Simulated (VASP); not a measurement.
# Zr (Fm-3m) in VASP: notebook

Zr is run at these levels: PBE; tasks: single point, relaxation of cell and atoms.

Everything below comes from runs of VASP 6.6.1. Logs are shortened: lines on timing, memory, paths and dates and some standing lists are left out, and cuts for length are marked.

**1. The cell of the first run**

It takes space group Fm-3m (No. 225, cubic). Conventional cell: a = 4.527 Å, b = 4.527 Å, c = 4.527 Å, α = 90.00°, β = 90.00°, γ = 90.00°. Within 4.2 Å of Zr (site symmetry m-3m) lie 12 Zr at 3.20 Å.

**2. Single point, PBE**

INCAR

```
SYSTEM = Zr
PREC = Accurate
ENCUT = 500
EDIFF = 1E-6
ISMEAR = 0
SIGMA = 0.1
LREAL = .False.
LASPH = .True.
NELM = 120
ALGO = Normal
ISIF = 2
LWAVE = .False.
LCHARG = .True.
GGA = PE
LELF = .True.
LVHAR = .True.
NBANDS = 12
GGA_COMPAT = .False.
```

KPOINTS

```
Automatic mesh
0
Gamma
  14 14 14
  0 0 0
```

POSCAR

```
Zr
1.0
    0.0000000000      2.2633426191      2.2633426191
    2.2633426191      0.0000000000      2.2633426191
    2.2633426191      2.2633426191      0.0000000000
Zr
1
Direct
    0.0000000000      0.0000000000      0.0000000000
```

Potentials or basis: VASP PAW PBE potentials, release 64 (Zr_sv).

Started as:

```sh
> cat potpaw_PBE.64/Zr_sv/POTCAR > POTCAR
> mpirun -np 1 vasp_std > vasp.out
```

OUTCAR:

```text
SYSTEM = Zr
   PREC = Accurate
   ENCUT = 500
   EDIFF = 1E-6
   ISMEAR = 0
   LREAL = .False.
   LASPH = .True.
   NELM = 120
   ISIF = 2
   GGA = PE

 ion  position               nearest neighbor table
   1  0.000  0.000  0.000-

  LATTYP: Found a face centered cubic cell.
 ALAT       =     4.5266852382

  Lattice vectors:

 A1 = (   0.0000000000,   2.2633426191,   2.2633426191)
 A2 = (   2.2633426191,   0.0000000000,   2.2633426191)
 A3 = (   2.2633426191,   2.2633426191,   0.0000000000)

Analysis of symmetry for initial positions (statically):
=====================================================================
 Subroutine PRICEL returns:
 Original cell was already a primitive cell.

 Routine SETGRP: Setting up the symmetry group for a
 face centered cubic supercell.

 Subroutine GETGRP returns: Found 48 space group operations
 (whereof 48 operations were pure point group operations)
 out of a pool of 48 trial point group operations.

The static configuration has the point symmetry O_h .

Analysis of symmetry for dynamics (positions and initial velocities):
=====================================================================
 Subroutine PRICEL returns:
 Original cell was already a primitive cell.

 Routine SETGRP: Setting up the symmetry group for a
 face centered cubic supercell.

 Subroutine GETGRP returns: Found 48 space group operations
 (whereof 48 operations were pure point group operations)
 out of a pool of 48 trial point group operations.

The dynamic configuration has the point symmetry O_h .

 Subroutine INISYM returns: Found 48 space group operations
 (whereof 48 operations are pure point group operations),
 and found     1 'primitive' translations

----------------------------------------------------------------------------------------

                                     Primitive cell

  volume of cell :      23.1889

  direct lattice vectors                    reciprocal lattice vectors
     0.000000000  2.263342619  2.263342619    -0.220912201  0.220912201  0.220912201
     2.263342619  0.000000000  2.263342619     0.220912201 -0.220912201  0.220912201
     2.263342619  2.263342619  0.000000000     0.220912201  0.220912201 -0.220912201

  length of vectors
     3.200849828  3.200849828  3.200849828     0.382631156  0.382631156  0.382631156

  position of ions in fractional coordinates (direct lattice)
     0.000000000  0.000000000  0.000000000

  ion indices of the primitive-cell ions
   primitive index   ion index
                 1           1

----------------------------------------------------------------------------------------

 KPOINTS: Automatic mesh

Automatic generation of k-mesh.
 Grid dimensions read from file:
 generate k-points for:   14   14   14

 Generating k-lattice:

  Cartesian coordinates                     Fractional coordinates (reciprocal lattice)
    -0.015779443  0.015779443  0.015779443     0.071428571  0.000000000  0.000000000
     0.015779443 -0.015779443  0.015779443     0.000000000  0.071428571  0.000000000
     0.015779443  0.015779443 -0.015779443     0.000000000  0.000000000  0.071428571

  Length of vectors
     0.027330797  0.027330797  0.027330797

  Shift w.r.t. Gamma in fractional coordinates (k-lattice)
     0.000000000  0.000000000  0.000000000

 Subroutine IBZKPT returns following result:
 ===========================================

 Found    104 irreducible k-points:

 Following reciprocal coordinates:
            Coordinates               Weight
  0.000000  0.000000  0.000000      1.000000
  0.071429  0.000000  0.000000      8.000000
  0.142857  0.000000  0.000000      8.000000
  0.214286  0.000000  0.000000      8.000000
  0.285714  0.000000  0.000000      8.000000
  0.357143  0.000000  0.000000      8.000000
[... 16 lines left out ...]
  0.214286  0.142857  0.000000     24.000000
  0.285714  0.142857  0.000000     24.000000
 [... further k-points ...]
   k-points           NKPTS =    104   k-points in BZ     NKDIM =    104   number of bands    NBANDS=     12
   number of dos      NEDOS =    301   number of ions     NIONS =      1
   total plane-waves  NPLWV =  13824
   dimension x,y,z NGX =    24 NGY =   24 NGZ =   24
   dimension x,y,z NGXF=    48 NGYF=   48 NGZF=   48
   ions per type =               1
   NGX,Y,Z   is equivalent  to a cutoff of  12.47, 12.47, 12.47 a.u.
   NGXF,Y,Z  is equivalent  to a cutoff of  24.93, 24.93, 24.93 a.u.
 SYSTEM =  Zr
   PREC   = accura    normal or accurate (medium, high low for compatibility)
   ISTART =      0    job   : 0-new  1-cont  2-samecut
   ICHARG =      2    charge: 1-file 2-atom 10-const
   ISPIN  =      1    spin polarized calculation?
   LNONCOLLINEAR =      F non collinear calculations
   LSORBIT =      F    spin-orbit coupling
   LASPH  =      T    aspherical Exc in radial PAW
   ENCUT  =  500.0 eV  36.75 Ry    6.06 a.u.   5.84  5.84  5.84*2*pi/ulx,y,z
   NELM   =    120;   NELMIN=  2; NELMDL= -5     # of ELM steps
   EDIFF  = 0.1E-05   stopping-criterion for ELM
   LREAL  =      F    real-space projection
   EDIFFG = 0.1E-04   stopping-criterion for IOM
   NSW    =      0    number of steps for IOM
   IBRION =     -1    ionic relax: 0-MD 1-quasi-New 2-CG
   NFREE  =      0    steps in history (QN), initial steepest desc. (CG)
   ISIF   =      2    stress and relaxation
   ISYM   =      2    0-nonsym 1-usesym 2-fastsym
   POTIM  = 0.5000    time-step for ionic-motion
   TEBEG  =    0.0;   TEEND  =   0.0 temperature during run
   PSTRESS=    0.0 pullay stress
   NELECT =      12.0000    total number of electrons
   NUPDOWN=      -1.0000    fix difference up-down
   EMIN   =  10.00;   EMAX   =-10.00  energy-range for DOS
   EFERMI =   0.00;   METHOD = LEGACY
   ISMEAR =     0;   SIGMA  =   0.10  broadening in eV -4-tet -1-fermi 0-gaus
   EFERMI_NEDOS =   21; number of points for ismear=-14 and -15
   IALGO  =     38    algorithm
   IMIX   =      4    mixing-type and parameters
     AMIX     =   0.40;   BMIX     =  1.00
     AMIX_MAG =   1.60;   BMIX_MAG =  1.00
  volume/ion in A,a.u.               =      23.19       156.49
  Fermi-wavevector in a.u.,A,eV,Ry     =   1.314342  2.483746 23.503983  1.727494
  Thomas-Fermi vector in A             =   2.444601
   LORBIT       =      0    0 simple, 1 ext, 2 COOP (PROOUT), +10 PAW based schemes
   GGA     = PE    functional components
   LHFCALC =     F    Hartree Fock is set to
   AEXX    =    0.0000 exact exchange contribution
   IVDW    =     0    specifies the selected vdW correction
   LEPSILON=     F    determine dielectric tensor
   LRPA    =     F    only Hartree local field effects (RPA)
 non-spin polarized calculation
 Gauss-broadening in eV      SIGMA  =   0.10
  energy-cutoff  :      500.00
  volume of cell :       23.19
 maximum number of plane-waves:       609
   NGX = 11   NGY = 11   NGZ = 11

 number of electron      12.0000000 magnetization

 Free energy of the ion-electron system (eV)
  ---------------------------------------------------
  ext. energy  EPLUGINS =         0.00000000
  ---------------------------------------------------
  free energy    TOTEN  =        -8.48418974 eV

  energy without entropy =       -8.47594691  energy(sigma->0) =       -8.48006833

 E-fermi :   8.9221     XC(G=0): -11.1006

 val. band max:        8.9131978127   @ k =  -0.3571   0.1429   0.0000
 cond. band min:       8.9257359613   @ k =  -0.2857   0.3571   0.0714
 fundamental gap:      0.0125381486
 Fermi energy:         8.9220754432

 k-point     1 :       0.0000    0.0000    0.0000
  band No.  band energies     occupation
      1     -39.7693      2.00000
      2     -17.2802      2.00000
      3     -17.2802      2.00000
      4     -17.2802      2.00000
      5       3.3729      2.00000
      6       9.9109      0.00000
      7       9.9109      0.00000
      8       9.9109      0.00000
      9      12.3341      0.00000
     10      12.3341      0.00000
     11      19.4344      0.00000
     12      23.6257      0.00000

 k-point     2 :       0.0714    0.0000    0.0000
  band No.  band energies     occupation
      1     -39.7623      2.00000
      2     -17.3315      2.00000
      3     -17.2865      2.00000
      4     -17.2865      2.00000
      5       3.5377      2.00000
      6       9.7595      0.00000
      7       9.9880      0.00000
      8       9.9880      0.00000
      9      12.2575      0.00000
     10      12.2575      0.00000
     11      19.7872      0.00000
     12      22.9240      0.00000

 k-point     3 :       0.1429    0.0000    0.0000
  band No.  band energies     occupation
      1     -39.7427      2.00000
      2     -17.4732      2.00000
      3     -17.3042      2.00000
      4     -17.3042      2.00000
      5       4.0028      2.00000
      6       9.4013      0.00000
      7      10.1658      0.00000
      8      10.1658      0.00000
      9      12.1205      0.00000
     10      12.1205      0.00000
     11      20.6079      0.00000
     12      21.8338      0.00000
[... 286 lines left out ...]
 k-point    23 :       0.2143    0.1429    0.0000
  band No.  band energies     occupation
      1     -39.7127      2.00000
      2     -17.5973      2.00000
      3     -17.3790      2.00000
      4     -17.3713      2.00000
      5       4.7175      2.00000
      6       8.7140      1.99674
      7      10.4633      0.00000
      8      10.6749      0.00000
      9      11.1878      0.00000
     10      12.7709      0.00000
     11      21.9338      0.00000
     12      22.3048      0.00000

 k-point    24 :       0.2857    0.1429    0.0000
  band No.  band energies     occupation
      1     -39.6851      2.00000
      2     -17.7738      2.00000
      3     -17.4109      2.00000
      4     -17.4013      2.00000
      5       5.3777      2.00000
      6       8.4466      2.00000
      7      10.0148      0.00000
      8      10.7650      0.00000
      9      11.7875      0.00000
     10      13.0871      0.00000
     11      21.0524      0.00000
     12      23.1147      0.00000

 [... further k-points ...]
[... 5 lines left out ...]
  --------------------------------------------------------------------------------------
  -------------------------------------------------------------------------------------
  Total        0.0107195      0.0107195      0.0107195     -0.0000000     -0.0000000      0.0000000
  in kB        0.7406354      0.7406354      0.7406354     -0.0000000     -0.0000000      0.0000000
  external PRESSURE =       0.7406354 kB  Pullay stress =       0.0000000 kB

 VOLUME and BASIS-vectors are now :
 -----------------------------------------------------------------------------
  energy-cutoff  :      500.00
  volume of cell :       23.19
      direct lattice vectors                 reciprocal lattice vectors
     0.000000000  2.263342619  2.263342619    -0.220912201  0.220912201  0.220912201
     2.263342619  0.000000000  2.263342619     0.220912201 -0.220912201  0.220912201
     2.263342619  2.263342619  0.000000000     0.220912201  0.220912201 -0.220912201

 POSITION                                       TOTAL-FORCE (eV/Angst)
 -----------------------------------------------------------------------------------
      0.00000      0.00000      0.00000        -0.000000      0.000000      0.000000
 -----------------------------------------------------------------------------------
    total drift:                               -0.000000     -0.000000     -0.000000

  FREE ENERGIE OF THE ION-ELECTRON SYSTEM (eV)
  ---------------------------------------------------
  free  energy   TOTEN  =        -8.4841897431 eV

  energy  without entropy=       -8.4759469103  energy(sigma->0) =       -8.48006833
```

It took 27 s on 1 thread of AMD EPYC 7R43 (Zen 3), shared host; peak memory 0.12 GiB.

What came out:

* Free energy: -8.4842 eV
* Pressure: 0.1 GPa
* Band gap on the k mesh: zero (band 6 reaches 9.91 eV, above the bottom of band 7 at 8.31 eV)

**3. Relaxation of cell and atoms, PBE**

INCAR

```
PREC = Accurate ; ENCUT = 500
EDIFF = 1E-7 ; ISMEAR = 0
SIGMA = 0.1 ; LREAL = False
LASPH = True ; NELM = 120
ALGO = Normal ; ISIF = 3
LWAVE = False ; LCHARG = False
GGA = PE ; IBRION = 2
NSW = 90 ; EDIFFG = -0.025
GGA_COMPAT = False ; NELMIN = 4
```

KPOINTS

```
regular mesh
0
Gamma
  14 14 14
```

POSCAR is that of step 2.

Potentials or basis: VASP PAW PBE potentials, release 64 (Zr_sv).

Started as:

```sh
> cat potpaw_PBE.64/Zr_sv/POTCAR > POTCAR
> mpirun -np 1 vasp_std > vasp.out
```

Wall time 22 s (1 thread of AMD EPYC 7R43 (Zen 3), shared host); peak memory 0.11 GiB.

It converged, with:

```yaml
Free_energy: -8.4842 eV
Pressure_after_relaxing: 0.1 GPa
Band_gap_on_the_k_mesh: zero (band 6 reaches 9.91 eV, above the bottom of band 7 at 8.31 eV)
```

Final structure:
```cif
data_structure
_symmetry_space_group_name_H-M 'P 1'
_symmetry_Int_Tables_number 1
_cell_length_a 3.2008
_cell_length_b 3.2008
_cell_length_c 3.2008
_cell_angle_alpha 60.000
_cell_angle_beta 60.000
_cell_angle_gamma 60.000
_cell_volume 23.19
loop_
_atom_site_label
_atom_site_type_symbol
_atom_site_fract_x
_atom_site_fract_y
_atom_site_fract_z
_atom_site_occupancy
Zr1 Zr 0.00000 0.00000 0.00000 1
```

Levels at points of the mesh, in eV from the Fermi level:
| k point | band 2 | band 3 | band 4 | band 5 | band 6 | band 7 | band 8 | band 9 | band 10 |
| --- | --- | --- | --- | --- | --- | --- | --- | --- | --- |
| (0.00, 0.00, 0.00) | -26.20 | -26.20 | -26.20 | -5.55 | 0.99 | 0.99 | 0.99 | 3.41 | 3.41 |
| (0.50, 0.00, 0.00) | -27.17 | -26.33 | -26.33 | -2.94 | 0.81 | 0.81 | 1.12 | 5.20 | 5.20 |
| (0.50, 0.50, 0.00) | -27.11 | -26.55 | -26.55 | -2.98 | -2.18 | 3.02 | 5.21 | 5.71 | 5.71 |

Caveat: the relaxation stopped at its first step, so nothing moved.
